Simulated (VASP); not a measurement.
A run of VASP 6.6.1:

INCAR

```
  PREC = Accurate
  ENCUT = 600
  EDIFF = 1E-6
  ISMEAR = 0
  SIGMA = 0.1
  LREAL = False
  LASPH = True
  NELM = 60
  ALGO = Normal
  ISIF = 3
  LWAVE = False
  LCHARG = False
  GGA = PE
  IBRION = 2
  NSW = 90
  EDIFFG = -0.04
```

Contents of KPOINTS:

```
Automatic mesh
0
Gamma
  6 6 6
```

POSCAR

```
Ti2S
1.0
    1.5166059322      0.8756128432      5.8720686108
   -1.5166059322      0.8756128432      5.8720686108
    0.0000000000     -1.7512256864      5.8720686108
Ti S
2 1
Direct
    0.7484000000      0.7484000000      0.7484000000
    0.5849000000      0.5849000000      0.5849000000
    0.0000000000      0.0000000000      0.0000000000
```

Potentials or basis: VASP PAW PBE potentials, release 64 (Ti_sv, S).

Command:

```sh
$ cat potpaw_PBE.64/Ti_sv/POTCAR potpaw_PBE.64/S/POTCAR > POTCAR
$ mpirun -np 1 vasp_std > vasp.out
```

Hardware: 1 thread of Intel(R) Xeon(R) 6975P-C (Granite Rapids) (shared host).

Q: How long does it take, and how much memory?

A: Run time: 22 min on 1 thread of Intel(R) Xeon(R) 6975P-C (Granite Rapids) (shared host), peak memory 0.43 GiB. Counts: scf iterations 171, k points 32, ion steps 16.
